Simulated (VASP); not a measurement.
# MoS2: single point with PBEsol

MoS2, a slab with vacuum:

```
S Mo
1.0
     3.12037    0.00000    0.00000
    -1.56018    2.70232    0.00000
     0.00000    0.00000   24.46000
S Mo
2 1
Direct
  0.66667 0.33333 0.31551
  0.66667 0.33333 0.44308
  0.33333 0.66667 0.37942
```

```json
{
 "Program": "VASP 6.6.1",
 "Task": "single point",
 "Functional": "PBEsol",
 "Potentials or basis": "VASP PAW PBE potentials, release 64 (S, Mo_sv)",
 "Cutoff": "400 eV",
 "k mesh": "12 × 12 × 1",
 "Occupations": "gaussian, width 0.04 eV",
 "Spin": "non-collinear spin, zero start, spin-orbit coupling",
 "Starting moments": "[[0.0, 0.0, 0.0], [0.0, 0.0, 0.0], [0.0, 0.0, 0.0]] μB",
 "Dipole correction": "yes",
 "Further INCAR settings": "ALGO = Normal; EDIFF = 1e-06; NBANDS = 39; NELMDL = -8"
}
```

| Property | Result |
| --- | --- |
| Largest force | 0.159 eV/Å |
| Net moment | 0.00 μB per cell |
| Valence electrons inside the program's atomic spheres | S 3.69; Mo 12.56 |

Forces on the atoms (eV/Å):
```
S    0.000  0.000 -0.064
S    0.000  0.000  0.159
Mo   0.000  0.000 -0.095
```

Moments on the atoms (μB; x, y, z):
```
S   0.00 0.00 0.00
S   0.00 0.00 0.00
Mo  0.00 0.00 0.00
```

Wall time 8.2 min on 1 thread of Intel(R) Xeon(R) Platinum 8375C CPU @ 2.90GHz (Ice Lake), with other jobs on the host, peak memory 0.66 GiB.

Caveat: the PAW data sets were made with another functional, which shifts forces and pressure a little.
